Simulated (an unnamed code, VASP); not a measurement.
## One calculation of BeCd3S4, two programs

```
CELL_PARAMETERS angstrom
0.00000 4.61362 4.61362
4.61362 0.00000 4.61362
4.61362 4.61362 0.00000
ATOMIC_POSITIONS crystal
Be 0.25000 0.25000 0.25000
Cd 0.50000 0.50000 0.50000
Cd 0.00000 0.00000 0.00000
Cd 0.75000 0.75000 0.75000
S 0.15157 0.15157 0.15157
S 0.15157 0.15157 0.54528
S 0.15157 0.54528 0.15157
S 0.54528 0.15157 0.15157
```

Alike in both runs: task relaxation of cell and atoms; functional PBE; k mesh 2 × 2 × 2; occupations gaussian, width 0.15 eV; no spin polarisation.

```csv
,VASP,unnamed code
version,VASP 6.6.1,unnamed code
potentials or method,"VASP PAW PBE potentials, release 64 (Be, Cd, S), cutoff 600 eV","scalar-relativistic, plane waves, PAW"
valence electrons in the cell,62,86
```

|  | VASP | unnamed code | unnamed code less VASP |
| --- | --- | --- | --- |
| gap on the k mesh at the Fermi level, each at its own relaxed structure (eV) | none | none | - |
| relaxed volume (Å³/atom) | 34.62 | 34.30 | -0.329 |
| relaxed cell length with the largest relative difference (Å) | 7.317 | 7.294 | -0.0233 |

A gap of «none» marks a metal or a gap that the smearing closes. VASP's potentials hold 62 valence electrons a cell and the unnamed code's 86, so a difference there can come from the potentials and not from the codes.

The k mesh is coarse, so the values compare programs but aren't converged. Noted on VASP's run: the volume moved by over 15 %.

Run times:

|  | VASP | unnamed code |
| --- | --- | --- |
| wall time | not given | 17 s |
| run on | 1 core | 1 thread |
| processor | Intel Xeon Platinum 8488C (Sapphire Rapids) | Intel Xeon Platinum 8259CL (Skylake/Cascade Lake) |
| launch command | `mpirun -np 1 vasp_std > vasp.out` | `dft run input.yaml --threads 1 --pin off --max-ram 2560MiB --backend cpu --events-out ev --progress --plain --runs-dir out` |

Each run was timed once on a host shared with other jobs, which can slow it. The unnamed code's time covers its whole relaxation, of 6 steps. The unnamed code was a development build.
